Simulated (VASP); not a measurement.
NdP3: single point with PBE

NdP3:

```
Nd P
1.0
     4.78137    0.00000    0.00000
     0.00000    4.78137    0.00000
     0.00000    0.00000    4.78137
Nd P
1 3
Direct
  0.00000 0.00000 0.00000
  0.50000 0.00000 0.00000
  0.00000 0.50000 0.00000
  0.00000 0.00000 0.50000
```

```
Program             : VASP 6.6.1
Task                : single point
Functional          : PBE
Potentials or basis : VASP PAW PBE potentials, release 64 (Nd, P)
Cutoff              : 520 eV
k mesh              : 4 × 4 × 4
Occupations         : gaussian, width 0.1 eV
Spin                : no spin polarisation
```

| Property | Result |
| --- | --- |
| Pressure | 13.0 GPa |

Levels at points of the mesh, in eV from the Fermi level:
```tsv
k point	band 12	band 13	band 14	band 15	band 16	band 17
(0.00, 0.00, 0.00)	-0.49	-0.49	0.11	0.11	0.11	0.42
(0.50, 0.00, 0.00)	-0.84	-0.64	-0.64	0.03	0.03	0.41
(0.50, 0.50, 0.00)	-1.49	-1.03	-1.03	-0.02	0.39	0.42
(0.50, 0.50, 0.50)	-2.55	-2.25	0.35	0.40	0.40	0.40
```

Run time: 24 s on 1 thread of Intel(R) Xeon(R) Platinum 8488C (Sapphire Rapids) (shared host), peak memory 0.21 GiB.

Caveat: spin-orbit coupling is left out, which moves the levels of the heavy elements; without U or exact exchange the f levels are misplaced, which can close gaps and shift moments and volumes. Spin polarisation is off, so any magnetic state and its effect on volume and gap are missing.
